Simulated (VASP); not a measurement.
A run of VASP 6.6.1 is set up as follows.

INCAR

```
SYSTEM = Li2O
  PREC = Accurate
  ENCUT = 750
  EDIFF = 1E-6
  ISMEAR = 0
  SIGMA = 0.05
  LREAL = .FALSE.
  LASPH = .TRUE.
  NELM = 120
  ALGO = Normal
  ISIF = 2
  LWAVE = .FALSE.
  LCHARG = .TRUE.
  GGA = PS
  LELF = .TRUE.
  LVHAR = .TRUE.
  NBANDS = 13
  GGA_COMPAT = .FALSE.
```

KPOINTS

```
Automatic mesh
0
G
  8 8 8
  0 0 0
```

Contents of POSCAR:

```
Li2O
1.0
    0.0000000000      2.3095000000      2.3095000000
    2.3095000000      0.0000000000      2.3095000000
    2.3095000000      2.3095000000      0.0000000000
Li O
2 1
Direct
    0.2500000000      0.2500000000      0.2500000000
    0.7500000000      0.7500000000      0.7500000000
    0.0487118424      0.0487118424     -0.0487118424
```

Potentials or basis: VASP PAW PBE potentials, release 64 (Li_sv, O).

Command:

```sh
$ cat potpaw_PBE.64/Li_sv/POTCAR potpaw_PBE.64/O/POTCAR > POTCAR
$ mpirun -np 1 vasp_std > vasp.out
```

Task: Predict the largest force.

Result: 1.114 eV/Å.

Task: Predict the pressure.

Result: 0.6 GPa.

Task: Estimate the band gap on the k mesh.

Result: 4.69 eV (least direct gap 5.04 eV).

Forces on the atoms (eV/Å):
```
Li   0.000  0.000  0.557
Li   0.000  0.000  0.557
O    0.000  0.000 -1.114
```

Caveat: the cell differs from its parent crystal (all O atoms moved +0.225 Å, as atom 3 along Cartesian [0 0 1]); the PAW data sets were made with another functional, which shifts forces and pressure a little. A k mesh can miss the band edges.

The PBEsol single point behind this (3 atoms in its input) took 50 s of wall time on one MPI rank of Intel Xeon 8259CL. The host was shared with other jobs, which can slow a run.
